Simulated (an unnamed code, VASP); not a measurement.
## PbO: VASP beside the unnamed code

The input INCAR:

```
  PREC = Accurate
  ENCUT = 520
  EDIFF = 1E-6
  ISMEAR = 0
  SIGMA = 0.02
  LREAL = False
  LASPH = True
  NELM = 80
  ALGO = Normal
  ISIF = 2
  LWAVE = False
  LCHARG = False
  LDIPOL = True
  IDIPOL = 3
  DIPOL = 0.5 0.5 0.500
  GGA = PE
  IVDW = 12
  NBANDS = 28
```

KPOINTS

```
regular mesh
0
Gamma
  6 6 1
```

The input POSCAR:

```
PbO
1.0
    4.3330000000      0.0000000000      0.0000000000
    0.0000000000      4.3330000000      0.0000000000
    0.0000000000      0.0000000000     30.7493267952
Pb O
2 2
Direct
    0.5000000000      0.0000000000      0.4593974851
    0.0000000000      0.5000000000      0.5406025149
    0.0000000000      0.0000000000      0.5000000000
    0.5000000000      0.5000000000      0.5000000000
```

Input for the unnamed code:

```yaml
crystal:
  lattice:
    - [4.333, 0.0, 0.0]
    - [0.0, 4.333, 0.0]
    - [0.0, 0.0, 30.7493267952]
  atoms:
    - { symbol: Pb, position: [0.5, 0.0, 0.4593974851] }
    - { symbol: O, position: [0.0, 0.0, 0.5] }
    - { symbol: O, position: [0.5, 0.5, 0.5] }
    - { symbol: Pb, position: [0.0, 0.5, 0.5406025149] }
  periodic: [true, true, false]
basis:
  ecutwfc: 420
kpoints:
  mp_grid: { grid: [6, 6, 1] }
hamiltonian:
  xc: pbe
  dispersion: d3bj
scf:
  occupations: { method: gaussian, width: 0.02 }
output:
  forces: true
  stress: true
  eigenvalues: true
```

Alike in both runs: task single point; functional PBE; dispersion D3(BJ); k mesh 6 × 6 × 1; occupations gaussian, width 0.02 eV; no spin polarisation.

|  | VASP | unnamed code |
| --- | --- | --- |
| version | VASP 6.6.1 | unnamed code |
| potentials or method | VASP PAW PBE potentials, release 64 (Pb_d, O) | scalar-relativistic, plane waves, PAW |
| plane-wave cutoff (eV) | 520 | 420 |
| valence electrons in the cell | 40 | 40 |

```csv
,VASP,unnamed code,unnamed code less VASP
gap on the k mesh at the Fermi level (eV),2.11,2.12,+0.007
least direct gap on the mesh (eV),2.11,2.12,+0.007
rms of the force components (eV/Å),0.696,0.704,+0.0077
```

Neither program's run includes spin-orbit coupling.

Run times:

|  | VASP | unnamed code |
| --- | --- | --- |
| wall time | not given | 7.1 s |
| run on | 1 core | 1 thread |
| processor | Intel Xeon Platinum 8559C (Emerald Rapids) | Intel Xeon Platinum 8375C (Ice Lake) |
| launch command | `mpirun -np 1 vasp_std > vasp.out` | `dft run input.yaml --threads 1 --pin off --max-ram 3072MiB --backend cpu --events-out ev --progress --plain --runs-dir out` |

Each time is that of a single run on a shared host, so it is rough. A time includes anything else that the run computed. The unnamed code was a development build. These times show the scale of the cost.
